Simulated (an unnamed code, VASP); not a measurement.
Two plane-wave programs on Cd3Pd

INCAR

```
SYSTEM = Cd3Pd
PREC = Accurate
ENCUT = 600
EDIFF = 1E-7
ISMEAR = -1
SIGMA = 0.05
LREAL = .FALSE.
LASPH = .TRUE.
NELM = 60
ALGO = Normal
ISIF = 3
LWAVE = .FALSE.
LCHARG = .FALSE.
GGA = CA
IBRION = 2
NSW = 100
EDIFFG = -0.005
```

File KPOINTS:

```
regular mesh
0
G
  8 8 8
  0 0 0
```

POSCAR

```
Cd3Pd
1.0
    4.3178387378      0.0000000000      0.0000000000
    0.0000000000      4.3178387378      0.0000000000
    0.0000000000      0.0000000000      4.3178387378
Cd Pd
3 1
Direct
    0.0000000000      0.5000000000      0.5000000000
    0.5000000000      0.0000000000      0.5000000000
    0.5000000000      0.5000000000      0.0000000000
    0.0000000000      0.0000000000      0.0000000000
```

Input for the unnamed code:

```yaml
crystal:
  lattice:
    - [4.3178387378, 0.0, 0.0]
    - [0.0, 4.3178387378, 0.0]
    - [0.0, 0.0, 4.3178387378]
  atoms:
    - { symbol: Cd, position: [0.0, 0.5, 0.5] }
    - { symbol: Cd, position: [0.5, 0.0, 0.5] }
    - { symbol: Cd, position: [0.5, 0.5, 0.0] }
    - { symbol: Pd, position: [0.0, 0.0, 0.0] }
kpoints:
  mp_grid: { grid: [8, 8, 8] }
scf:
  occupations: { method: fermi_dirac, width: 0.05 }
hamiltonian:
  xc: lda
  pseudopotentials: { kind: paw }
output:
  forces: true
  stress: true
  efg: { contact_densities: true }
relax:
  f_tol: 0.005
  max_steps: 80
  cell: {}
```

Alike in both runs: task relaxation of cell and atoms; functional LDA; k mesh 8 × 8 × 8; occupations fermi-dirac, width 0.05 eV; no spin polarisation.

```csv
,VASP,unnamed code
version,VASP 6.6.1,unnamed code
potentials or method,"VASP PAW LDA potentials, release 64 (Cd, Pd)","PAW with the unnamed code's default frozen-core files, scalar-relativistic"
plane-wave cutoff (eV),600,420
valence electrons in the cell,46,78
```

The unnamed code gave:

| Property | Result |
| --- | --- |
| relaxed volume (Å³/atom) | 17.30 |
| relaxed length of the cell vector where the two differ most in proportion (Å) | 4.105 |

Estimate VASP's values.

relaxed volume (Å³/atom): 17.46; relaxed length of the cell vector where the two differ most in proportion (Å): 4.118.

LDA's correlation is that of Perdew and Zunger in VASP and of Perdew and Wang (1992) in the unnamed code. VASP's potentials hold 46 valence electrons a cell and the unnamed code's 78, so a difference there can come from the potentials and not from the codes.

Run times:

|  | unnamed code | VASP |
| --- | --- | --- |
| wall time | 50 s | not given |
| run on | 1 thread | 1 core |
| processor | AMD EPYC (Zen 3) | Intel Xeon Platinum 8175M (Skylake/Cascade Lake) |
| launch command | `dft run input.yaml --threads 1 --pin off --max-ram 3072MiB --backend cpu --events-out ev --progress --plain --runs-dir out` | `mpirun -np 1 vasp_std > vasp.out` |

Each time is that of a single run on a host shared with other jobs, which can slow it. The unnamed code's time covers its whole relaxation, of 5 steps. The unnamed code was a development build. These times show the scale of the cost.
